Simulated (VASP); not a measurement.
Here is a VASP 6.6.1 calculation.

INCAR

```
  PREC = Accurate
  ENCUT = 500
  EDIFF = 1E-7
  ISMEAR = 0
  SIGMA = 0.1
  LREAL = False
  LASPH = True
  NELM = 120
  ALGO = Normal
  ISIF = 4
  LWAVE = False
  LCHARG = False
  GGA = PE
  IBRION = 2
  NSW = 50
  EDIFFG = -0.01
  GGA_COMPAT = False
  NELMIN = 4
```

The input KPOINTS:

```
Automatic mesh
0
Gamma
  18 18 18
```

Contents of POSCAR:

```
As
1.0
    1.9219453578      1.1096356697      3.6643114927
   -1.9219453578      1.1096356697      3.6643114927
    0.0000000000     -2.2192713394      3.6643114927
As
2
Direct
    0.7740844743      0.7740844743      0.7740844743
    0.2259155257      0.2259155257      0.2259155257
```

Potentials or basis: VASP PAW PBE potentials, release 64 (As).

Command:

```console
$ cat potpaw_PBE.64/As/POTCAR > POTCAR
$ mpirun -np 1 vasp_std > vasp.out
```

Estimate the band gap on the k mesh.

zero (bands 5 and 6 overlap by 0.62 eV).

Final structure:
```xyz
2
Lattice="1.9025 1.0984 3.7397 -1.9025 1.0984 3.7397 0.0000 -2.1968 3.7397" Properties=species:S:1:pos:R:3 pbc="T T T"
As    0.0000    0.0000    8.6991
As    0.0000    0.0000    2.5198
```

The PBE cell relaxation behind this (2 atoms in its input) took 18 min (wall time) on one MPI rank of AMD EPYC 9755. The host was shared, so the time is rough.
